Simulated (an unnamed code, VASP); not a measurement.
C: VASP beside the unnamed code

```
C
1.0
    -2.12684   -1.22795    0.01101
     1.39689    0.00000   -3.54240
     5.09478   -8.80028    2.33040
C
10
Direct
  0.82222 0.14443 0.06667
  0.38888 0.27777 0.26667
  0.95555 0.41110 0.46667
  0.52222 0.54443 0.66667
  0.08888 0.67777 0.86667
  0.61112 0.72223 0.93333
  0.34445 0.18890 0.13333
  0.91112 0.32223 0.33333
  0.47778 0.45557 0.53333
  0.04445 0.58890 0.73333
```

Alike in both runs: task single point; functional r2SCAN; k mesh 11 × 8 × 3; occupations gaussian, width 0.05 eV; no spin polarisation.

|  | VASP | unnamed code |
| --- | --- | --- |
| version | VASP 6.6.1 | unnamed code |
| potentials or method | VASP PAW PBE potentials, release 64 (C) | scalar-relativistic, plane waves, PAW |
| plane-wave cutoff (eV) | 520 | 500 |
| valence electrons in the cell | 40 | 40 |

The unnamed code gave:

```
gap on the k mesh at the Fermi level (eV)                     : none
pressure (GPa)                                                : -4.6
traceless stress, the component that is largest in VASP (GPa) : -6.77
rms of the force components (eV/Å)                            : 1.268
```

Q: Which values does VASP return?

A: gap on the k mesh at the Fermi level (eV): none; pressure (GPa): -4.0; traceless stress, the component that is largest in VASP (GPa): -6.76; rms of the force components (eV/Å): 1.272.

VASP's potentials were made for PBE, not for r2SCAN. Atom by atom the forces differ by 0.017 eV/Å (rms over components). A gap of «none» marks a metal or a gap that the smearing closes.

Run times:

- unnamed code: 28 s of wall time on 2 threads of an Arm Neoverse V1, started by `dft run input.yaml --threads 2 --pin off --max-ram 5120MiB --backend cpu --events-out ev --progress --plain --runs-dir out`.

Each time is that of a single run on a host shared with other jobs, which can slow it. A run may also have computed things that aren't shown. The unnamed code was a development build. These times show the scale of the cost.
